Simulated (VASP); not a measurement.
Crystal: TiO.

```
CELL_PARAMETERS angstrom
3.05433 -0.05063 0.01186
-1.57101 2.64985 -0.01394
0.01267 -0.00987 3.27787
ATOMIC_POSITIONS crystal
Ti 0.66200 0.29926 0.96752
O 0.94628 0.96835 0.45193
```

Base run:

| Quantity | Value |
| --- | --- |
| Program | VASP 6.6.1 |
| Functional | PBEsol |
| Potentials or basis | VASP PAW PBE potentials, release 64 (Ti_sv, O) |
| Cutoff | 520 eV |
| k mesh | 6 × 6 × 6 |
| Occupations | gaussian, width 0.1 eV |
| Spin | no spin polarisation |

Its results: band gap on the k mesh 0.10 eV, indirect (least direct gap 0.33 eV); pressure -40.1 GPa; largest force 0.346 eV/Å.

Task: After a change of settings the same cell gave: band gap on the k mesh 2.27 eV; pressure -11.2 GPa; largest force 1.549 eV/Å. Which change was it?
A. k mesh from 6 × 6 × 6 to 1 × 1 × 1
B. k mesh from 6 × 6 × 6 to 4 × 4 × 2; further incar settings from ALGO = Normal; EDIFF = 1e-07; NBANDS = 16 to ALGO = Normal; EDIFF = 1e-06; NBANDS = 16
C. k mesh from 6 × 6 × 6 to 6 × 6 × 4; further incar settings from ALGO = Normal; EDIFF = 1e-07; NBANDS = 16 to ALGO = Normal; EDIFF = 1e-06; NBANDS = 16
D. k mesh from 6 × 6 × 6 to 4 × 4 × 4

Result: A.

Caveats: some runs use coarse meshes; the PAW data sets were made with another functional, which shifts forces and pressure a little.

Run times: 7 timed runs behind this (PBEsol single point; inputs of 2 atoms) needed 2.6 to 63 s of wall time each (median 11 s), on one MPI rank of Intel Xeon 6975P-C (Granite Rapids). Launch command of the longest: `mpirun -np 1 vasp_std > vasp.out`. The hosts were shared with other jobs, which can slow a run.
